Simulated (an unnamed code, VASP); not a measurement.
**Two plane-wave programs on WC**

```
W C
1.0
     2.91209    0.00000    0.00000
    -1.45605    2.52195    0.00000
     0.00000    0.00000    2.66603
W C
1 1
Direct
  0.00000 0.00000 0.00000
  0.66667 0.33333 0.50000
```

Change from the starting cell: strain -0.0600 x Voigt [0, 0, 1, 0, 0, 0], atoms carried along.

Alike in both runs: task single point; functional r2SCAN; k mesh 24 × 24 × 22; occupations gaussian, width 0.15 eV; no spin polarisation.

```csv
,VASP,unnamed code
version,VASP 6.6.1,unnamed code
potentials or method,"VASP PAW PBE potentials, release 64 (W_sv, C)","scalar-relativistic, plane waves, PAW"
plane-wave cutoff (eV),520,500
valence electrons in the cell,18,18
```

VASP gave:

| Quantity | Value |
| --- | --- |
| gap on the k mesh at the Fermi level (eV) | none |
| pressure (GPa) | 35.6 |
| traceless stress, the component that is largest in VASP (GPa) | 39.88 |

**Question.** Estimate the unnamed code's values.

**Answer.** gap on the k mesh at the Fermi level (eV): none; pressure (GPa): 32.9; traceless stress, the component that is largest in VASP (GPa): 39.34.

VASP's potentials were made for PBE, not for r2SCAN. A gap of «none» marks a metal or a gap that the smearing closes. Both programs put the cell under a high pressure, so it lies far from rest at this level. With one functional, cell and mesh, what is left measures potentials, basis and numerics.

Spin-orbit coupling is off throughout.

Time and hardware:

|  | VASP | unnamed code |
| --- | --- | --- |
| wall time | not given | 39 s |
| run on | 1 core | 1 thread |
| processor | Intel Xeon 6975P-C (Granite Rapids) | Arm Neoverse V1 |
| launch command | `mpirun -np 1 vasp_std > vasp.out` | `dft run input.yaml --threads 1 --pin off --max-ram 2560MiB --backend cpu --events-out ev --progress --plain --runs-dir out` |

Each time is that of a single run on a host shared with other jobs, which can slow it. A time includes anything else that the run computed. The unnamed code was a development build. These times show the scale of the cost.
